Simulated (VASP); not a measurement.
The system is Ag2Au.

```
Ag Au
1.0
     3.23091    0.00000    0.00000
     0.00000    3.23091    0.00000
    -1.61545   -1.61545    4.84636
Ag Au
2 1
Cartesian
  0.0000 0.0000 0.0000
  0.0000 0.0000 3.2309
  1.6155 1.6155 1.6155
```

* Program: VASP 6.6.1
* Task: relaxation of cell and atoms
* Functional: PBEsol
* Potentials or basis: VASP PAW PBE potentials, release 64 (Ag, Au)
* Cutoff: 500 eV
* k mesh: 14 × 14 × 14
* Occupations: gaussian, width 0.1 eV
* Spin: no spin polarisation

At the start: pressure -0.3 GPa; volume 16.86 Å³/atom.

Task: Where does the relaxation end?

Result: Over 32 steps the energy falls by 6.8 meV/atom and the volume is 16.84 Å³/atom (-0.1 %); space group I4/mmm (No. 139, to 0.1 Å) before and after.

The path:
```
step  energy change (eV)  largest force (eV/Å)  pressure (GPa)  volume (Å³)
   1              0.0000                0.0195           -0.32        50.59
   2             -0.0002                0.0174            0.32        50.34
   3             -0.0002                0.0182            0.10        50.42
   4             -0.0005                0.0079            0.11        50.42
   5             -0.0012                0.0228            0.12        50.41
   6             -0.0028                0.0822            0.16        50.38
   7             -0.0051                0.2000            0.40        50.30
   8             -0.0051                0.2433            0.52        50.26
   9             -0.0052                0.2213            0.45        50.28
  10             -0.0052                0.2226            0.45        50.28
  11             -0.0054                0.2267            0.45        50.29
  12             -0.0056                0.2349            0.43        50.30
  13             -0.0060                0.2515            0.39        50.32
  14             -0.0065                0.2853            0.35        50.35
  15             -0.0058                0.3555            0.32        50.40
  16             -0.0067                0.2985            0.33        50.36
  17             -0.0075                0.2919            0.26        50.39
  18             -0.0098                0.2720            0.07        50.47
  19             -0.0135                0.2334           -0.31        50.63
  20             -0.0163                0.1620           -0.93        50.93
  21             -0.0185                0.1184           -0.23        50.66
  22             -0.0190                0.0839            0.32        50.46
  23             -0.0195                0.0532            0.16        50.53
  24             -0.0198                0.0054           -0.08        50.63
  25             -0.0199                0.0002            0.01        50.59
  26             -0.0200                0.0108            0.18        50.52
  27             -0.0200                0.0123            0.16        50.53
  28             -0.0201                0.0169            0.10        50.55
  29             -0.0202                0.0258           -0.04        50.59
  30             -0.0202                0.0292           -0.08        50.61
  31             -0.0203                0.0249           -0.04        50.58
  32             -0.0203                0.0119            0.10        50.52
```

Final structure:
```cif
data_structure
_symmetry_space_group_name_H-M 'P 1'
_symmetry_Int_Tables_number 1
_cell_length_a 3.3663
_cell_length_b 3.3663
_cell_length_c 5.0537
_cell_angle_alpha 109.454
_cell_angle_beta 109.454
_cell_angle_gamma 90.000
_cell_volume 50.52
loop_
_atom_site_label
_atom_site_type_symbol
_atom_site_fract_x
_atom_site_fract_y
_atom_site_fract_z
_atom_site_occupancy
Ag1 Ag 0.99999 0.99999 0.99999 1
Ag2 Ag 0.33334 0.33334 0.66668 1
Au1 Au 0.66667 0.66667 0.33333 1
```

Caveat: the PAW data sets were made with another functional, which shifts forces and pressure a little.

Timing: the PBEsol cell relaxation behind this (3 atoms in its input) needed 56 min of wall time on one MPI rank of virtual AMD Turin. The command was `mpirun -np 1 vasp_std > vasp.out`. The host was shared with other jobs, which can slow a run.
